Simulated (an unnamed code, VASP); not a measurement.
# Ca3H: VASP beside the unnamed code

```
Ca H
1.0
     4.20527    0.00000    0.00000
     0.00000    4.20527    0.00000
     0.00000    0.00000    4.20527
Ca H
3 1
Direct
  0.50000 0.50000 0.00000
  0.50000 0.00000 0.50000
  0.00000 0.50000 0.50000
  0.00000 0.00000 0.00000
```

Change from the starting cell: species swapped into the TmPt3 type (Pm-3m, No. 221).

Alike in both runs: task relaxation of cell and atoms; functional PBE; k mesh 4 × 4 × 4; occupations gaussian, width 0.1 eV; no spin polarisation.

|  | VASP | unnamed code |
| --- | --- | --- |
| version | VASP 6.6.1 | unnamed code |
| potentials or method | VASP PAW PBE potentials, release 64 (Ca_sv, H_h) | scalar-relativistic, plane waves, PAW |
| plane-wave cutoff (eV) | 1230 | 420 |
| valence electrons in the cell | 31 | 31 |

```csv
,VASP,unnamed code,unnamed code less VASP
"gap on the k mesh at the Fermi level, each at its own relaxed structure (eV)",none,none,-
relaxed volume (Å³/atom),34.26,33.51,-0.747
relaxed length of the cell vector where the two differ most in proportion (Å),5.156,5.118,-0.0378
```

A gap of «none» marks a metal or a gap that the smearing closes.

The k mesh is coarse, so the values compare programs but aren't converged. Noted on VASP's run: the volume moved by over 15 %.

Cost of the runs:

|  | VASP | unnamed code |
| --- | --- | --- |
| wall time | not given | 8.5 s |
| run on | 1 core | 1 thread |
| processor | Intel Xeon Platinum 8259CL (Skylake/Cascade Lake) | Arm Neoverse V2 |
| launch command | `mpirun -np 1 vasp_std > vasp.out` | `dft run input.yaml --threads 1 --pin off --max-ram 2048MiB --backend cpu --events-out ev --progress --plain --runs-dir out` |

Each run was timed once on a shared host, so it is rough. The unnamed code's time covers its whole relaxation, of 9 steps. The unnamed code was a development build.
